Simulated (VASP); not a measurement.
# Ta16C7 (a cell with a defect) in VASP: single point with PBE

Aim: the single point of Ta16C7 (a cell with a defect) with PBE.

All numbers are computed with VASP 6.6.1; they aren't measurements. Logs are shortened: lines on timing, memory, paths and dates and some standing lists are left out, and cuts for length are marked.

### 1 The cell of the first run

The cell holds a defect, 23 atoms: a = 6.169 Å, b = 6.169 Å, c = 9.824 Å, α = 90.00°, β = 90.00°, γ = 120.00°.

### 2 Single point, PBE

The input, INCAR:

```
SYSTEM = Ta16C7
PREC = Accurate
ENCUT = 520
EDIFF = 1E-6
ISMEAR = 1
SIGMA = 0.15
LREAL = .False.
LASPH = .True.
NELM = 120
ALGO = Normal
ISIF = 2
LWAVE = .False.
LCHARG = .True.
GGA = PE
LELF = .True.
LVHAR = .True.
NBANDS = 119
GGA_COMPAT = .False.
```

The input, KPOINTS:

```
Automatic mesh
0
Gamma
  3 3 2
  0 0 0
```

The input, POSCAR:

```
Ta16C7
1.0
    6.1687840200      0.0000011600      0.0000000000
   -3.0843920000      5.3423236700      0.0000000000
    0.0000000000      0.0000000000      9.8242920000
Ta C
16 7
Direct
    0.1660856743      0.3311743946      0.1291894622
    0.3322281115      0.1667912073      0.3723268812
    0.1667809103      0.3320474228      0.6266756933
    0.3323790614      0.1647286216      0.8723568070
    0.1654725643      0.8308507837      0.1283033933
    0.3332599681      0.6650275859      0.3729362889
    0.1647600648      0.8309239730      0.6281402263
    0.3325307969      0.6640400008      0.8722954285
    0.6662638848      0.3315933920      0.1282788622
    0.8356994933      0.1666956339      0.3724038333
    0.6671003609      0.3327236117      0.6278154192
    0.8332709306      0.1647360002      0.8723629143
    0.6664065902      0.8308824963      0.1282710245
    0.8335480315      0.6655667557      0.3739438934
    0.6679740205      0.8307920859      0.6282394701
    0.8326106072      0.6643367668      0.8714288012
   -0.0006252167     -0.0022162639      0.0003132032
    0.0001261438     -0.0012640567      0.5003377343
   -0.0006014531      0.4977994904      0.0003280644
    0.0000576337      0.4986906755      0.5002880615
    0.4993922977     -0.0021815562      0.0003250107
    0.4993545199      0.4977915201      0.0003270465
    0.5001441799      0.4987068520      0.5002856185
```

Potentials or basis: VASP PAW PBE potentials, release 64 (Ta_pv, C).

Command:

```
> cat potpaw_PBE.64/Ta_pv/POTCAR potpaw_PBE.64/C/POTCAR > POTCAR
> mpirun -np 1 vasp_std > vasp.out
```

OUTCAR:

```text
SYSTEM = Ta16C7
   PREC = Accurate
   ENCUT = 520
   EDIFF = 1E-6
   ISMEAR = 1
   LREAL = .False.
   LASPH = .True.
   NELM = 120
   ISIF = 2
   GGA = PE

 ion  position               nearest neighbor table
   1  0.166  0.331  0.129-  22 2.18  19 2.18  17 2.19   2 2.97  10 2.97   6 2.99   9 3.08   5 3.08
                            13 3.08  13 3.08   5 3.08   9 3.08   4 3.09  12 3.09   8 3.09
   2  0.332  0.167  0.372-  23 2.17  18 2.17   1 2.97   9 2.99   5 2.99   3 3.06  10 3.06   6 3.07
                            11 3.08  14 3.08  14 3.08   7 3.09   6 3.10  10 3.11
   3  0.167  0.332  0.627-  18 2.17  23 2.17  20 2.17   8 2.99   4 3.00  12 3.00   2 3.06  10 3.06
                             6 3.06   7 3.08  15 3.08  11 3.08  11 3.08  15 3.08   7 3.09
   4  0.332  0.165  0.872-  17 2.18  22 2.18  21 2.18   7 2.99  11 2.99   3 3.00  12 3.08   8 3.08
                             9 3.08   5 3.08  16 3.08  16 3.08   1 3.09   8 3.09  12 3.09
   5  0.165  0.831  0.128-  17 2.18  19 2.18  21 2.18   6 2.99  14 2.99   2 2.99  13 3.08   9 3.08
                             4 3.08   8 3.08   1 3.08   1 3.08  16 3.09   9 3.09  13 3.09
   6  0.333  0.665  0.373-  23 2.18  20 2.18   1 2.99  13 2.99   5 2.99   3 3.06   2 3.07  10 3.07
                             7 3.08  15 3.08  14 3.08  14 3.08  10 3.10   2 3.10
   7  0.165  0.831  0.628-  20 2.17  18 2.18  16 2.98   4 2.99   8 2.99  14 3.06  15 3.06  11 3.07
                             6 3.08   3 3.08   3 3.09   2 3.09  11 3.10  15 3.10
   8  0.333  0.664  0.872-  22 2.18  19 2.18  21 2.18   7 2.99  15 2.99   3 2.99   4 3.08  12 3.08
                            13 3.08   5 3.08  16 3.08  16 3.08   1 3.09  12 3.09   4 3.09
   9  0.666  0.332  0.128-  22 2.18  19 2.18  21 2.18   2 2.99  10 2.99  14 3.00  13 3.08   5 3.08
[... 8 lines left out ...]
                            12 3.08   8 3.08   1 3.08   1 3.08  16 3.09   9 3.09   5 3.09
  14  0.834  0.666  0.374-  18 2.17  20 2.17  23 2.17   5 2.99  13 3.00   9 3.00  15 3.06   7 3.06
                            11 3.06  10 3.08   2 3.08   6 3.08   6 3.08   2 3.08  10 3.08
  15  0.668  0.831  0.628-  18 2.17  23 2.17  16 2.97  12 2.99   8 2.99  14 3.06   7 3.06  11 3.07
                             6 3.08   3 3.08   3 3.08  10 3.09  11 3.10   7 3.10
  16  0.833  0.664  0.871-  22 2.18  19 2.19  17 2.19  15 2.97   7 2.98  11 2.98   4 3.08   8 3.08
                            12 3.08   8 3.08  12 3.08   4 3.08  13 3.09   9 3.09   5 3.09
  17  0.999  0.998  0.000-  13 2.18   4 2.18  12 2.18   5 2.18   1 2.19  16 2.19
  18  0.000  0.999  0.500-  14 2.17   3 2.17  15 2.17   2 2.17   7 2.18  10 2.18
  19  0.999  0.498  0.000-  12 2.18   5 2.18   9 2.18   8 2.18   1 2.18  16 2.19
  20  0.000  0.499  0.500-  14 2.17   3 2.17  10 2.17   7 2.17  11 2.18   6 2.18
  21  0.499  0.998  0.000-   9 2.18   8 2.18  12 2.18  13 2.18   4 2.18   5 2.18
  22  0.499  0.498  0.000-  13 2.18   4 2.18   9 2.18   8 2.18   1 2.18  16 2.18
  23  0.500  0.499  0.500-  14 2.17   3 2.17   2 2.17  15 2.17  11 2.18   6 2.18

  LATTYP: Found a hexagonal cell.
 ALAT       =     6.1687840200
 C/A-ratio  =     1.5925816122

  Lattice vectors:

 A1 = (   6.1687840200,   0.0000011600,   0.0000000000)
 A2 = (  -3.0843920000,   5.3423236700,   0.0000000000)
 A3 = (   0.0000000000,   0.0000000000,   9.8242920000)

[... 171 lines left out ...]
   IMIX   =      4    mixing-type and parameters
     AMIX     =   0.40;   BMIX     =  1.00
     AMIX_MAG =   1.60;   BMIX_MAG =  1.00
  volume/ion in A,a.u.               =      14.08        94.99
  Fermi-wavevector in a.u.,A,eV,Ry     =   1.403485  2.652203 26.800361  1.969771
  Thomas-Fermi vector in A             =   2.526142
   LORBIT       =      0    0 simple, 1 ext, 2 COOP (PROOUT), +10 PAW based schemes
   GGA     = PE    functional components
   LHFCALC =     F    Hartree Fock is set to
   AEXX    =    0.0000 exact exchange contribution
   IVDW    =     0    specifies the selected vdW correction
   LEPSILON=     F    determine dielectric tensor
   LRPA    =     F    only Hartree local field effects (RPA)
 non-spin polarized calculation
 Methfessel and Paxton  Order N= 1 SIGMA  =   0.15
  energy-cutoff  :      520.00
  volume of cell :      323.77
 maximum number of plane-waves:      8773
 NGX is ok and might be reduce to    48
   NGX = 23   NGY = 23   NGZ = 37

 number of electron     204.0000007 magnetization

 Free energy of the ion-electron system (eV)
  ---------------------------------------------------
  ext. energy  EPLUGINS =         0.00000000
  ---------------------------------------------------
  free energy    TOTEN  =      -264.95628198 eV

  energy without entropy =     -264.95603615  energy(sigma->0) =     -264.95620003

 E-fermi :   6.5084     XC(G=0): -12.7740

 val. band max:        6.5035859272   @ k =   0.3333   0.0000   0.0000
 cond. band min:       6.5110526500   @ k =  -0.0000   0.3333   0.0000
 fundamental gap:      0.0074667229
 Fermi energy:         6.5084398057

 k-point     1 :       0.0000    0.0000    0.0000
  band No.  band energies     occupation
      1     -28.3032      2.00000
      2     -28.2837      2.00000
      3     -28.2830      2.00000
      4     -28.2782      2.00000
      5     -28.2577      2.00000
      6     -28.2453      2.00000
[... 1159 lines left out ...]
    113       8.6351     -0.00000
    114       8.6654     -0.00000
 [bands above 114 left out]

------------------------ aborting loop because EDIFF is reached ----------------------------------------

  FORCE on cell =-STRESS in cart. coord.  units (eV):
  Direction    XX          YY          ZZ          XY          YZ          ZX
  --------------------------------------------------------------------------------------
  -------------------------------------------------------------------------------------
  Total       12.9027406     12.4231360     16.3447668     -0.0447767     -0.0057363     -0.0070610
  in kB       63.8500845     61.4767286     80.8831844     -0.2215804     -0.0283864     -0.0349420
  external PRESSURE =      68.7366658 kB  Pullay stress =       0.0000000 kB

 VOLUME and BASIS-vectors are now :
 -----------------------------------------------------------------------------
  energy-cutoff  :      520.00
  volume of cell :      323.77
      direct lattice vectors                 reciprocal lattice vectors
     6.168784020  0.000001160  0.000000000     0.162106485  0.093592222  0.000000000
    -3.084392000  5.342323670  0.000000000    -0.000000035  0.187184445  0.000000000
     0.000000000  0.000000000  9.824292000     0.000000000  0.000000000  0.101788505

 POSITION                                       TOTAL-FORCE (eV/Angst)
 -----------------------------------------------------------------------------------
      0.00308      1.76924      1.26919        -0.001139      0.011807      0.028652
      1.53499      0.89105      3.65785         0.009809     -0.006768     -0.008147
      0.00467      1.77390      6.15665        -0.002720     -0.010168      0.026018
      1.54229      0.88003      8.57029        -0.001876      0.005699     -0.026124
     -1.54191      4.43867      1.26049         0.001264      0.002952      0.018251
      0.00460      3.55279      3.66383        -0.001132     -0.008473     -0.018679
[... 15 lines left out ...]
      1.54503      2.65936      0.00321         0.002319      0.006743     -0.003200
      1.54707      2.66425      4.91495        -0.002328      0.001993      0.004779
 -----------------------------------------------------------------------------------
    total drift:                               -0.000347      0.000715      0.000185

  FREE ENERGIE OF THE ION-ELECTRON SYSTEM (eV)
  ---------------------------------------------------
  free  energy   TOTEN  =      -264.9562819756 eV

  energy  without entropy=     -264.9560361508  energy(sigma->0) =     -264.95620003
```

OSZICAR:

```text
N       E                     dE             d eps       ncg     rms          rms(c)
DAV:   1     0.220613342441E+04    0.22061E+04   -0.11124E+05  2380   0.180E+03
DAV:   2    -0.122465806902E+03   -0.23286E+04   -0.22684E+04  2530   0.542E+02
DAV:   3    -0.288445218493E+03   -0.16598E+03   -0.16020E+03  2987   0.123E+02
DAV:   4    -0.294970910109E+03   -0.65257E+01   -0.63728E+01  2768   0.210E+01
DAV:   5    -0.295218464279E+03   -0.24755E+00   -0.24607E+00  2928   0.363E+00    0.767E+01
DAV:   6    -0.266540766825E+03    0.28678E+02   -0.17407E+02  2852   0.313E+01    0.339E+01
DAV:   7    -0.265192431269E+03    0.13483E+01   -0.14686E+01  2704   0.125E+01    0.124E+01
DAV:   8    -0.265077301339E+03    0.11513E+00   -0.25659E+00  2840   0.701E+00    0.196E+00
DAV:   9    -0.264963646326E+03    0.11366E+00   -0.61207E-01  2800   0.397E+00    0.804E-01
DAV:  10    -0.264958057305E+03    0.55890E-02   -0.17215E-01  2736   0.130E+00    0.418E-01
DAV:  11    -0.264956234322E+03    0.18230E-02   -0.18584E-02  2808   0.509E-01    0.195E-01
DAV:  12    -0.264956511167E+03   -0.27685E-03   -0.60464E-03  3088   0.238E-01    0.103E-01
DAV:  13    -0.264956285923E+03    0.22524E-03   -0.13235E-03  2960   0.101E-01    0.307E-02
DAV:  14    -0.264956286843E+03   -0.91979E-06   -0.14655E-04  2824   0.477E-02    0.184E-02
DAV:  15    -0.264956285840E+03    0.10024E-05   -0.21566E-05  2472   0.193E-02    0.967E-03
DAV:  16    -0.264956282386E+03    0.34541E-05   -0.70431E-06  2296   0.985E-03    0.254E-03
DAV:  17    -0.264956281976E+03    0.41058E-06   -0.14116E-06  1696   0.433E-03
   1 F= -.26495628E+03 E0= -.26495620E+03  d E =-.245825E-03
```

It took 13 min on 1 thread of Intel Xeon 6975P-C, shared host; peak memory 0.59 GiB.

Results:

```
Free energy            : -264.9563 eV
Pressure               : 6.9 GPa
Largest force          : 0.032 eV/Å
Band gap on the k mesh : zero (band 102 reaches 6.74 eV, above the bottom of band 103 at 6.28 eV)
```

Forces in eV/Å, atoms in the order of the input:
```
Ta  -0.001  0.012  0.029
Ta   0.010 -0.007 -0.008
Ta  -0.003 -0.010  0.026
Ta  -0.002  0.006 -0.026
Ta   0.001  0.003  0.018
Ta  -0.001 -0.008 -0.019
Ta  -0.004 -0.001  0.013
Ta  -0.004 -0.003 -0.012
Ta   0.004  0.009  0.029
Ta  -0.009 -0.014 -0.006
Ta   0.002 -0.008  0.004
Ta   0.007  0.007 -0.029
Ta   0.000  0.000  0.027
Ta  -0.006 -0.017 -0.027
Ta  -0.005 -0.003  0.012
Ta   0.008  0.010 -0.027
C    0.003  0.004 -0.001
C   -0.002  0.003 -0.004
C    0.002  0.007 -0.004
C    0.000  0.003  0.005
C    0.000  0.000 -0.002
C    0.002  0.007 -0.003
C   -0.002  0.002  0.005
```

Caveat: the k points lie up to 0.39 Å⁻¹ apart; spin-orbit coupling is left out, which moves the levels of the heavy elements.
